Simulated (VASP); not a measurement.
Here is a VASP 6.6.1 calculation.

Contents of INCAR:

```
SYSTEM = Hf3MoSeS
PREC = Accurate
ENCUT = 400
EDIFF = 1E-6
ISMEAR = 1
SIGMA = 0.1
LREAL = .FALSE.
LASPH = .TRUE.
NELM = 120
ALGO = Normal
ISIF = 2
LWAVE = .FALSE.
LCHARG = .FALSE.
LDIPOL = .TRUE.
IDIPOL = 3
DIPOL = 0.5 0.5 0.485
GGA = PS
NBANDS = 37
GGA_COMPAT = .FALSE.
NELMDL = -8
```

KPOINTS

```
regular mesh
0
G
  8 8 1
  0 0 0
```

Contents of POSCAR:

```
Hf3MoSeS
1.0
    3.2029164583      0.0000000000      0.0000000000
   -1.6014582291      2.7738070191      0.0000000000
    0.0000000000      0.0000000000     25.3884903965
Hf S Mo Se
3 1 1 1
Direct
    0.6666666667      0.3333333333      0.2757154872
    0.3333333333      0.6666666667      0.3665428560
    0.6666666667      0.3333333333      0.4669739514
    0.3333333333      0.6666666667      0.5343459015
    0.6666666667      0.3333333333      0.5994948993
    0.3333333333      0.6666666667      0.6655484250
```

Potentials or basis: VASP PAW PBE potentials, release 64 (Hf_pv, S, Mo_sv, Se).

Command:

```bash
$ cat potpaw_PBE.64/Hf_pv/POTCAR potpaw_PBE.64/S/POTCAR potpaw_PBE.64/Mo_sv/POTCAR potpaw_PBE.64/Se/POTCAR > POTCAR
$ mpirun -np 1 vasp_std > vasp.out
```

**Question.** What does it give for the band gap on the k mesh?

**Answer.** Zero (bands 28 and 29 overlap by 0.58 eV).

**Question.** Estimate the largest force.

**Answer.** 0.078 eV/Å.

Forces on the atoms (eV/Å):
```
Hf   0.000  0.000 -0.039
Hf   0.000  0.000 -0.065
Hf   0.000  0.000  0.009
S    0.000  0.000 -0.002
Mo   0.000  0.000  0.018
Se   0.000  0.000  0.078
```

Caveat: the PAW data sets were made with another functional, which shifts forces and pressure a little; spin-orbit coupling is left out, which moves the levels of the heavy elements.

The PBEsol single point behind this (6 atoms in its input) took 7.4 min on one MPI rank of Intel Xeon 8481C. The host was shared with other jobs, which can slow a run.
